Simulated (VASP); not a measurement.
Here is a VASP 6.6.1 calculation.

Contents of INCAR:

```
PREC = Accurate
ENCUT = 500
EDIFF = 1E-7
ISMEAR = 0
SIGMA = 0.05
LREAL = F
LASPH = T
NELM = 200
ALGO = Normal
ISIF = 4
LWAVE = F
LCHARG = F
GGA = PS
IBRION = 2
NSW = 60
EDIFFG = -0.01
GGA_COMPAT = F
NELMIN = 4
LMAXMIX = 6
```

KPOINTS

```
Automatic mesh
0
Gamma
  8 8 8
```

The input POSCAR:

```
AcAgGe
1.0
    4.4362333747      0.0000000000      0.0000000000
   -2.2181166874      3.8418907996      0.0000000000
    0.0000000000      0.0000000000      4.2908135254
Ac Ag Ge
1 1 1
Direct
    0.0000000000      0.0000000000      0.0000000000
    0.6666666667      0.3333333333      0.5000000000
    0.3333333333      0.6666666667      0.5000000000
```

Potentials or basis: VASP PAW PBE potentials, release 64 (Ac, Ag, Ge_d).

Command:

```console
$ cat potpaw_PBE.64/Ac/POTCAR potpaw_PBE.64/Ag/POTCAR potpaw_PBE.64/Ge_d/POTCAR > POTCAR
$ mpirun -np 1 vasp_std > vasp.out
```

(1) Predict the band gap on the k mesh.

Results:

(1) zero (bands 18 and 19 overlap by 1.07 eV).

Caveat: spin-orbit coupling is left out, which moves the levels of the heavy elements.

The PBEsol cell relaxation behind this (3 atoms in its input) needed 3.7 min (wall time) on one MPI rank of Intel Xeon 8259CL. The host was shared with other jobs, which can slow a run.
